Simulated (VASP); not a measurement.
Write the native input for VASP 6.6.1 that does the following.

| Property | Result |
| --- | --- |
| Task | single point |
| Functional | PBE |
| Potentials or basis | VASP PAW PBE potentials, release 64 (Ti_sv) |
| Cutoff | 550 eV |
| k mesh | 12 × 12 × 12 |
| Occupations | gaussian, width 0.15 eV |
| Spin | no spin polarisation |
| Dipole correction | no |
| Second try | timeout |
| Further INCAR settings | ALGO = Normal; EDIFF = 1e-06; NBANDS = 32 |

The structure of Ti lies in POSCAR:

```
Ti
1.0
   -2.9096859606      0.0366071069     -0.0015319516
   -0.0634053692      5.0243984483     -0.0008945502
    1.4841210783     -2.5296853737     -4.4664919040
Ti
4
Direct
    0.8445961243      0.2273123861      0.7510353209
    0.4281519399      0.7059743015      0.7476348093
    0.1286926675      0.7724848811      0.2505962441
    0.5985592684      0.2942284313      0.2507336257
```

This cell differs from its parent crystal: atoms moved at random and the cell strained at random.

One way to write it, as run:

INCAR

```
SYSTEM = Ti
  PREC = Accurate
  ENCUT = 550
  EDIFF = 1E-6
  ISMEAR = 0
  SIGMA = 0.15
  LREAL = .False.
  LASPH = .True.
  NELM = 120
  ALGO = Normal
  ISIF = 2
  LWAVE = .False.
  LCHARG = .False.
  GGA = PE
  NBANDS = 32
  GGA_COMPAT = .False.
  KPAR = 8
```

KPOINTS

```
regular mesh
0
Gamma
  12 12 12
  0 0 0
```

Potentials or basis: VASP PAW PBE potentials, release 64 (Ti_sv).

Launch:

```bash
$ cat potpaw_PBE.64/Ti_sv/POTCAR > POTCAR
$ mpirun -np 8 vasp_std > vasp.out
```

It gave:

```
Pressure               : 8.2 GPa
Largest force          : 0.991 eV/Å
Band gap on the k mesh : zero (bands 24 and 25 overlap by 1.16 eV)
```

Caveat: the cell differs from its parent crystal (atoms moved at random and the cell strained at random); the stress differs along the axes, from 5 to 10 GPa.

Wall time 6.6 min on 8 MPI ranks on Intel(R) Xeon(R) Platinum 8259CL CPU @ 2.50GHz (Skylake/Cascade Lake), with other jobs on the host, peak memory 1.3 GiB a rank.
